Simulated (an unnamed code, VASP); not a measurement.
## Si: VASP beside the unnamed code

INCAR

```
SYSTEM = Si
ALGO = Normal ; EDIFF = 1E-7
ENCUT = 520 ; GGA = PE
ISIF = 2 ; ISMEAR = 0
LASPH = .True. ; LCHARG = .True.
LELF = .True. ; LREAL = .False.
LVHAR = .True. ; LWAVE = .False.
NBANDS = 16 ; NELM = 80
PREC = Accurate ; SIGMA = 0.05
```

KPOINTS

```
k-points
0
Gamma
  12 12 12
  0 0 0
```

Contents of POSCAR:

```
Si
1.0
   -3.4667890072      3.4667890072      1.8457184675
    3.4667890072     -3.4667890072      1.8457184675
    3.4667890072      3.4667890072     -1.8457184675
Si
4
Direct
    0.1786105079      0.1786105079      0.3572210158
    0.8213894921      0.8213894921      0.6427789842
    0.1786105079      0.8213894921      0.0000000000
    0.8213894921      0.1786105079      0.0000000000
```

Input for the unnamed code:

```yaml
crystal:
  lattice:
    - [-3.4667890072, 3.4667890072, 1.8457184675]
    - [3.4667890072, -3.4667890072, 1.8457184675]
    - [3.4667890072, 3.4667890072, -1.8457184675]
  atoms:
    - { symbol: Si, position: [0.1786105079, 0.1786105079, 0.3572210158] }
    - { symbol: Si, position: [0.8213894921, 0.8213894921, 0.6427789842] }
    - { symbol: Si, position: [0.1786105079, 0.8213894921, 0.0] }
    - { symbol: Si, position: [0.8213894921, 0.1786105079, 0.0] }
basis:
  ecutwfc: 420
kpoints:
  mp_grid: { grid: [12, 12, 12] }
hamiltonian:
  xc: pbe
  pseudopotentials: { kind: paw, paw: { folder: soft_1 } }
scf:
  occupations: { method: gaussian, width: 0.05 }
output:
  forces: true
  stress: true
  eigenvalues: true
```

Alike in both runs: task single point; functional PBE; k mesh 12 × 12 × 12; occupations gaussian, width 0.05 eV; no spin polarisation.

|  | VASP | unnamed code |
| --- | --- | --- |
| version | VASP 6.6.1 | unnamed code |
| potentials or method | VASP PAW PBE potentials, release 64 (Si) | scalar-relativistic, plane waves, PAW |
| plane-wave cutoff (eV) | 520 | 420 |
| valence electrons in the cell | 16 | 16 |

```tsv
	VASP	unnamed code	unnamed code less VASP
gap on the k mesh at the Fermi level (eV)	0.01	0.01	+0.002
least direct gap on the mesh (eV)	1.28	1.27	-0.001
pressure (GPa)	-1.4	-1.3	+0.05
traceless stress, the component that is largest in VASP (GPa)	8.75	8.74	-0.009
rms of the force components (eV/Å)	0.429	0.431	+0.0020
```

Atom by atom the forces differ by 0.002 eV/Å (rms over components). The functional is the same, so the differences come from potentials, cutoffs and numerics.

How long it took:

- unnamed code: 8.6 s of wall time on 1 thread of an AMD EPYC 7R43 (Zen 3), started by `dft run input.yaml --threads 1 --pin off --max-ram 2048MiB --backend cpu --events-out ev --progress --plain --runs-dir out`.

Each time is that of a single run on a host shared with other jobs, which can slow it. A time includes anything else that the run computed. The unnamed code was a development build. These times show the scale of the cost.
